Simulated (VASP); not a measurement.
# InO5 (F-43m) in VASP: further runs

The runs below take InO5 through relaxation of cell and atoms, single point, with PBE.

Everything below comes from runs of VASP 6.6.1. Logs are shortened: lines on timing, memory, paths and dates and some standing lists are left out, and cuts for length are marked.

## (1) The cell of the first run

Symmetry: F-43m, No. 216, cubic system. The conventional cell has a = 6.204 Å, b = 6.204 Å, c = 6.204 Å, α = 90.00°, β = 90.00°, γ = 90.00°. In (site symmetry -43m) has 16 O at 2.57 to 2.69 Å within 3.4 Å. Within 3.4 Å of O (site symmetry -43m) lie 12 O at 2.57 Å and 4 In at 2.69 Å. Within 2.9 Å of O (site symmetry 3m) lie 9 O at 2.19 to 2.57 Å and 3 In at 2.57 Å.

The cell was generated, and may not be a known phase.

## (2) Relaxation of cell and atoms, PBE, collinear spin, ferromagnetic start

INCAR

```
  PREC = Accurate
  ENCUT = 600
  EDIFF = 1E-6
  ISMEAR = 0
  SIGMA = 0.1
  LREAL = F
  LASPH = T
  NELM = 150
  ALGO = Normal
  ISIF = 3
  LWAVE = F
  LCHARG = F
  ISPIN = 2
  MAGMOM = 0 1.01 1.01 1.01 1.01 1.01
  LORBIT = 11
  GGA = PE
  IBRION = 2
  NSW = 90
  EDIFFG = -0.04
```

KPOINTS

```
regular mesh
0
Gamma
  6 6 6
```

POSCAR

```
InO5
1.0
    0.0000000000      3.1019549589      3.1019549589
    3.1019549589      0.0000000000      3.1019549589
    3.1019549589      3.1019549589      0.0000000000
In O
1 5
Direct
    0.5000000000      0.5000000000      0.5000000000
    0.7500000000      0.7500000000      0.7500000000
    0.1250151167      0.6249546499      0.1250151167
    0.1250151167      0.1250151167      0.1250151167
    0.6249546499      0.1250151167      0.1250151167
    0.1250151167      0.1250151167      0.6249546499
```

Potentials or basis: VASP PAW PBE potentials, release 64 (In_d, O).

Run with:

```
cat potpaw_PBE.64/In_d/POTCAR potpaw_PBE.64/O/POTCAR > POTCAR
mpirun -np 1 vasp_std > vasp.out
```

OUTCAR:

```text
PREC = Accurate
   ENCUT = 600
   EDIFF = 1E-6
   ISMEAR = 0
   LREAL = F
   LASPH = T
   NELM = 150
   ISIF = 3
   ISPIN = 2
   LORBIT = 11
   GGA = PE
   IBRION = 2
   NSW = 90
   EDIFFG = -0.04

 ion  position               nearest neighbor table
   1  0.500  0.500  0.500-   3 2.57   6 2.57   5 2.57   6 2.57   3 2.57   5 2.57   4 2.57   4 2.57
                             4 2.57   3 2.57   5 2.57   6 2.57   2 2.69   2 2.69   2 2.69   2 2.69
   2  0.750  0.750  0.750-   1 2.69   1 2.69   1 2.69   1 2.69
   3  0.125  0.625  0.125-   1 2.57   1 2.57   1 2.57
   4  0.125  0.125  0.125-   1 2.57   1 2.57   1 2.57
   5  0.625  0.125  0.125-   1 2.57   1 2.57   1 2.57
   6  0.125  0.125  0.625-   1 2.57   1 2.57   1 2.57

  LATTYP: Found a face centered cubic cell.
 ALAT       =     6.2039099178

  Lattice vectors:

 A1 = (   0.0000000000,   3.1019549589,   3.1019549589)
 A2 = (   3.1019549589,   0.0000000000,   3.1019549589)
 A3 = (   3.1019549589,   3.1019549589,   0.0000000000)

Analysis of symmetry for initial positions (statically):
=====================================================================
 Subroutine PRICEL returns:
 Original cell was already a primitive cell.

 Routine SETGRP: Setting up the symmetry group for a
 face centered cubic supercell.

 Subroutine GETGRP returns: Found 24 space group operations
 (whereof 24 operations were pure point group operations)
 out of a pool of 48 trial point group operations.

The static configuration has the point symmetry T_d .

Analysis of symmetry for dynamics (positions and initial velocities):
=====================================================================
 Subroutine PRICEL returns:
 Original cell was already a primitive cell.

 Routine SETGRP: Setting up the symmetry group for a
 face centered cubic supercell.

 Subroutine GETGRP returns: Found 24 space group operations
 (whereof 24 operations were pure point group operations)
 out of a pool of 48 trial point group operations.

The dynamic configuration has the point symmetry T_d .

Analysis of structural, dynamic, and magnetic symmetry:
=====================================================================
 Subroutine PRICEL returns:
 Original cell was already a primitive cell.

 Routine SETGRP: Setting up the symmetry group for a
 face centered cubic supercell.

 Subroutine GETGRP returns: Found 24 space group operations
 (whereof 24 operations were pure point group operations)
 out of a pool of 48 trial point group operations.

The overall configuration has the point symmetry T_d .

 Subroutine INISYM returns: Found 24 space group operations
 (whereof 24 operations are pure point group operations),
 and found     1 'primitive' translations

----------------------------------------------------------------------------------------

                                     Primitive cell

  volume of cell :      59.6948

  direct lattice vectors                    reciprocal lattice vectors
     0.000000000  3.101954959  3.101954959    -0.161188672  0.161188672  0.161188672
     3.101954959  0.000000000  3.101954959     0.161188672 -0.161188672  0.161188672
     3.101954959  3.101954959  0.000000000     0.161188672  0.161188672 -0.161188672

  length of vectors
     4.386826773  4.386826773  4.386826773     0.279186969  0.279186969  0.279186969

  position of ions in fractional coordinates (direct lattice)
     0.500000000  0.500000000  0.500000000
     0.750000000  0.750000000  0.750000000
     0.125015117  0.624954650  0.125015117
     0.125015117  0.125015117  0.125015117
     0.624954650  0.125015117  0.125015117
     0.125015117  0.125015117  0.624954650

  ion indices of the primitive-cell ions
   primitive index   ion index
                 1           1
                 2           2
                 3           3
                 4           4
                 5           5
                 6           6

----------------------------------------------------------------------------------------

 KPOINTS: regular mesh

Automatic generation of k-mesh.
 Grid dimensions read from file:
 generate k-points for:    6    6    6

 Generating k-lattice:

  Cartesian coordinates                     Fractional coordinates (reciprocal lattice)
    -0.026864779  0.026864779  0.026864779     0.166666667  0.000000000  0.000000000
     0.026864779 -0.026864779  0.026864779     0.000000000  0.166666667  0.000000000
     0.026864779  0.026864779 -0.026864779     0.000000000  0.000000000  0.166666667

  Length of vectors
     0.046531162  0.046531162  0.046531162

  Shift w.r.t. Gamma in fractional coordinates (k-lattice)
     0.000000000  0.000000000  0.000000000

 Subroutine IBZKPT returns following result:
 ===========================================

 Found     16 irreducible k-points:

 Following reciprocal coordinates:
            Coordinates               Weight
  0.000000  0.000000  0.000000      1.000000
  0.166667  0.000000  0.000000      8.000000
  0.333333  0.000000  0.000000      8.000000
  0.500000  0.000000  0.000000      4.000000
  0.166667  0.166667  0.000000      6.000000
  0.333333  0.166667  0.000000     24.000000
[... 8 lines left out ...]
 -0.333333  0.333333  0.166667     24.000000
 -0.333333  0.500000  0.166667     12.000000
   k-points           NKPTS =     16   k-points in BZ     NKDIM =     16   number of bands    NBANDS=     28
   number of dos      NEDOS =    301   number of ions     NIONS =      6
   total plane-waves  NPLWV =  46656
   dimension x,y,z NGX =    36 NGY =   36 NGZ =   36
   dimension x,y,z NGXF=    72 NGYF=   72 NGZF=   72
   ions per type =               1   5
   NGX,Y,Z   is equivalent  to a cutoff of  13.64, 13.64, 13.64 a.u.
   NGXF,Y,Z  is equivalent  to a cutoff of  27.29, 27.29, 27.29 a.u.
 SYSTEM =  unknown system
   PREC   = accura    normal or accurate (medium, high low for compatibility)
   ISTART =      0    job   : 0-new  1-cont  2-samecut
   ICHARG =      2    charge: 1-file 2-atom 10-const
   ISPIN  =      2    spin polarized calculation?
   LNONCOLLINEAR =      F non collinear calculations
   LSORBIT =      F    spin-orbit coupling
   LASPH  =      T    aspherical Exc in radial PAW
   ENCUT  =  600.0 eV  44.10 Ry    6.64 a.u.   8.76  8.76  8.76*2*pi/ulx,y,z
   NELM   =    150;   NELMIN=  2; NELMDL= -5     # of ELM steps
   EDIFF  = 0.1E-05   stopping-criterion for ELM
   LREAL  =      F    real-space projection
   EDIFFG = -.4E-01   stopping-criterion for IOM
   NSW    =     90    number of steps for IOM
   IBRION =      2    ionic relax: 0-MD 1-quasi-New 2-CG
   NFREE  =      1    steps in history (QN), initial steepest desc. (CG)
   ISIF   =      3    stress and relaxation
   ISYM   =      2    0-nonsym 1-usesym 2-fastsym
   POTIM  = 0.5000    time-step for ionic-motion
   TEBEG  =    0.0;   TEEND  =   0.0 temperature during run
   PSTRESS=    0.0 pullay stress
   NELECT =      43.0000    total number of electrons
   NUPDOWN=      -1.0000    fix difference up-down
   EMIN   =  10.00;   EMAX   =-10.00  energy-range for DOS
   EFERMI =   0.00;   METHOD = LEGACY
   ISMEAR =     0;   SIGMA  =   0.10  broadening in eV -4-tet -1-fermi 0-gaus
   EFERMI_NEDOS =   21; number of points for ismear=-14 and -15
   IALGO  =     38    algorithm
   IMIX   =      4    mixing-type and parameters
     AMIX     =   0.40;   BMIX     =  1.00
     AMIX_MAG =   1.60;   BMIX_MAG =  1.00
  volume/ion in A,a.u.               =       9.95        67.14
  Fermi-wavevector in a.u.,A,eV,Ry     =   1.467525  2.773220 29.301908  2.153630
  Thomas-Fermi vector in A             =   2.583132
   LORBIT       =     11    0 simple, 1 ext, 2 COOP (PROOUT), +10 PAW based schemes
   GGA     = PE    functional components
   LHFCALC =     F    Hartree Fock is set to
   AEXX    =    0.0000 exact exchange contribution
   IVDW    =     0    specifies the selected vdW correction
   LEPSILON=     F    determine dielectric tensor
   LRPA    =     F    only Hartree local field effects (RPA)
 conjugate gradient relaxation of ions
 spin polarized calculation
 Gauss-broadening in eV      SIGMA  =   0.10
  energy-cutoff  :      600.00
  volume of cell :       59.69
 maximum number of plane-waves:      2012
   NGX = 17   NGY = 17   NGZ = 17

--------------------------------------- Ionic step        1  -------------------------------------------

 number of electron      42.9999989 magnetization       2.9835629

 Free energy of the ion-electron system (eV)
  ---------------------------------------------------
  ext. energy  EPLUGINS =         0.00000000
  ---------------------------------------------------
  free energy    TOTEN  =       -20.84618908 eV

  energy without entropy =      -20.82968093  energy(sigma->0) =      -20.83793501

------------------------ aborting loop because EDIFF is reached ----------------------------------------

  FORCE on cell =-STRESS in cart. coord.  units (eV):
  Direction    XX          YY          ZZ          XY          YZ          ZX
  --------------------------------------------------------------------------------------
  -------------------------------------------------------------------------------------
  Total       -1.1646753     -1.1646753     -1.1646753     -0.0000000     -0.0000000      0.0000000
  in kB      -31.2592822    -31.2592822    -31.2592822     -0.0000000     -0.0000000      0.0000000
  external PRESSURE =     -31.2592822 kB  Pullay stress =       0.0000000 kB
[... 105 lines left out ...]
  energy  without entropy=      -20.8472676427  energy(sigma->0) =      -20.85532029

--------------------------------------- Ionic step        4  -------------------------------------------

 number of electron      42.9999986 magnetization       2.9221682

 Free energy of the ion-electron system (eV)
  ---------------------------------------------------
  ext. energy  EPLUGINS =         0.00000000
  ---------------------------------------------------
  free energy    TOTEN  =       -20.86389723 eV

  energy without entropy =      -20.84797570  energy(sigma->0) =      -20.85593647

 E-fermi :   5.0217     XC(G=0): -11.9201

 val. band max:        5.0165328171   @ k =   0.5000   0.5000   0.0000
 cond. band min:       5.0487345256   @ k =   0.1667   0.0000   0.0000
 fundamental gap:      0.0322017085
 Fermi energy:         5.0216538387

 spin component 1

 k-point     1 :       0.0000    0.0000    0.0000
  band No.  band energies     occupation
      1     -15.8297      1.00000
      2     -12.2073      1.00000
      3     -11.6948      1.00000
      4     -11.6948      1.00000
      5     -11.6948      1.00000
      6      -8.8661      1.00000
[... 485 lines left out ...]
     27      13.4979      0.00000
     28      14.3516      0.00000
 Fermi energy:         5.0216538387

 spin component 2

 k-point     1 :       0.0000    0.0000    0.0000
  band No.  band energies     occupation
      1     -15.1447      1.00000
      2     -10.9472      1.00000
      3     -10.9472      1.00000
      4     -10.9472      1.00000
      5     -10.2504      1.00000
      6      -8.8914      1.00000
[... 518 lines left out ...]
  FREE ENERGIE OF THE ION-ELECTRON SYSTEM (eV)
  ---------------------------------------------------
  free  energy   TOTEN  =       -20.8638972333 eV

  energy  without entropy=      -20.8479756970  energy(sigma->0) =      -20.85593647

 reached required accuracy - stopping structural energy minimisation

 total charge

# of ion       s       p       d       tot
------------------------------------------
    1        0.567   0.359   9.963  10.890
    2        1.617   3.096   0.000   4.714
    3        1.645   3.049   0.000   4.694
    4        1.645   3.049   0.000   4.694
    5        1.645   3.049   0.000   4.694
    6        1.645   3.049   0.000   4.694
--------------------------------------------------
tot          8.764  15.650   9.963  34.378

 magnetization (x)

# of ion       s       p       d       tot
------------------------------------------
    1       -0.064  -0.029   0.002  -0.091
    2        0.010   1.039   0.000   1.049
    3        0.003   0.393   0.000   0.396
    4        0.003   0.393   0.000   0.396
    5        0.003   0.393   0.000   0.396
    6        0.003   0.393   0.000   0.396
--------------------------------------------------
tot         -0.041   2.583   0.002   2.544
```

Wall time 93 s (1 thread of Intel Xeon 6975P-C (Granite Rapids), shared host); peak memory 0.27 GiB.

Results:

* Free energy: -20.8639 eV
* Relaxed volume: 9.68 Å³/atom
* Relaxed cell: a = 4.347 Å, b = 4.347 Å, c = 4.347 Å, α = 60.00°, β = 60.00°, γ = 60.00°
* Space group after relaxing (to 0.1 Å): F-43m (No. 216)
* Energy gained by relaxing: 3.0 meV/atom
* Ionic steps: 4
* Pressure after relaxing: 0.0 GPa
* Largest force after relaxing: 0.025 eV/Å
* Net moment: 2.92 μB per cell
* Site moments: In -0.09; O +1.05, +0.40 (each value once) μB
* Valence electrons inside the program's atomic spheres: In 10.89; O 4.71, 4.69 (each value once)

Forces in eV/Å, atoms in the order of the input:
```
In   0.000  0.000  0.000
O    0.000  0.000  0.000
O    0.014 -0.014  0.014
O   -0.014 -0.014 -0.014
O   -0.014  0.014  0.014
O    0.014  0.014 -0.014
```

Step by step:
| step | energy change (eV) | largest force (eV/Å) | pressure (GPa) | volume (Å³) |
| --- | --- | --- | --- | --- |
| 1 | 0.0000 | 0.0987 | -3.13 | 59.69 |
| 2 | -0.0172 | 0.0597 | 0.18 | 58.03 |
| 3 | -0.0172 | 0.0604 | 0.11 | 58.07 |
| 4 | -0.0177 | 0.0249 | 0.05 | 58.09 |

Final structure:
```
In O
1.0
     0.00000    3.07387    3.07387
     3.07387    0.00000    3.07387
     3.07387    3.07387    0.00000
In O
1 5
Direct
  0.50000 0.50000 0.50000
  0.75000 0.75000 0.75000
  0.12430 0.62711 0.12430
  0.12430 0.12430 0.12430
  0.62711 0.12430 0.12430
  0.12430 0.12430 0.62711
```

Caveat: spin-orbit coupling is left out, which moves the levels of the heavy elements.

## (3) Single point, PBE, collinear spin, ferromagnetic start

This run uses another cell than the first one, of 9.71 Å³/atom.

INCAR

```
SYSTEM = InO5
PREC = Accurate ; ENCUT = 520
EDIFF = 1E-6 ; ISMEAR = 0
SIGMA = 0.1 ; LREAL = .False.
LASPH = .True. ; NELM = 150
ALGO = Normal ; ISIF = 2
LWAVE = .False. ; LCHARG = .True.
ISPIN = 2 ; MAGMOM = 0 0.65 0.65 0.65 0.65 0.65
LORBIT = 11 ; GGA = PE
LELF = .True. ; LVHAR = .True.
NBANDS = 34
```

KPOINTS

```
Automatic mesh
0
Gamma
  10 10 10
  0 0 0
```

POSCAR

```
InO5
1.0
    0.0000000000      3.0765150011      3.0765150011
    3.0765150011      0.0000000000      3.0765150011
    3.0765150011      3.0765150011      0.0000000000
In O
1 5
Direct
    0.5000000000      0.5000000000      0.5000000000
    0.2500000000      0.2500000000      0.2500000000
    0.3732438044      0.8755853985      0.8755853985
    0.8755853985      0.3732438044      0.8755853985
    0.8755853985      0.8755853985      0.3732438044
    0.8755853985      0.8755853985      0.8755853985
```

Potentials or basis: VASP PAW PBE potentials, release 64 (In_d, O).

Run with:

```
cat potpaw_PBE.64/In_d/POTCAR potpaw_PBE.64/O/POTCAR > POTCAR
mpirun -np 1 vasp_std > vasp.out
```

It took 78 s on 1 thread of Intel Xeon 6975P-C (Granite Rapids), shared host; peak memory 0.28 GiB.

The run converged. Its results:

| Quantity | Value |
| --- | --- |
| Free energy | -20.8428 eV |
| Pressure | -0.2 GPa |
| Largest force | 0.010 eV/Å |
| Net moment | 2.94 μB per cell |
| Site moments | In -0.09; O +1.04, +0.40 (each value once) μB |
| Valence electrons inside the program's atomic spheres | In 10.89; O 4.72, 4.70 (each value once) |

Forces on the atoms (eV/Å):
```
In   0.000  0.000  0.000
O    0.000  0.000  0.000
O    0.005 -0.005 -0.005
O   -0.005  0.005 -0.005
O   -0.005 -0.005  0.005
O    0.005  0.005  0.005
```

Levels at points of the mesh, in eV from the Fermi level:
Spin up:
```tsv
k point	band 21	band 22	band 23	band 24	band 25	band 26
(0.00, 0.00, 0.00)	-0.24	-0.24	-0.16	1.00	1.00	1.00
(0.50, 0.00, 0.00)	-1.28	-1.28	-0.22	0.89	0.89	2.13
(0.50, 0.50, 0.00)	-1.65	-1.33	-1.33	0.67	0.67	2.74
```
Spin down:
```tsv
k point	band 18	band 19	band 20	band 21	band 22	band 23
(0.00, 0.00, 0.00)	-0.84	-0.84	-0.15	0.86	0.86	0.86
(0.50, 0.00, 0.00)	-1.54	-1.54	-0.90	0.35	0.35	0.89
(0.50, 0.50, 0.00)	-1.48	-1.34	-1.20	-0.01	0.38	0.38
```

Caveat: spin-orbit coupling is left out, which moves the levels of the heavy elements.
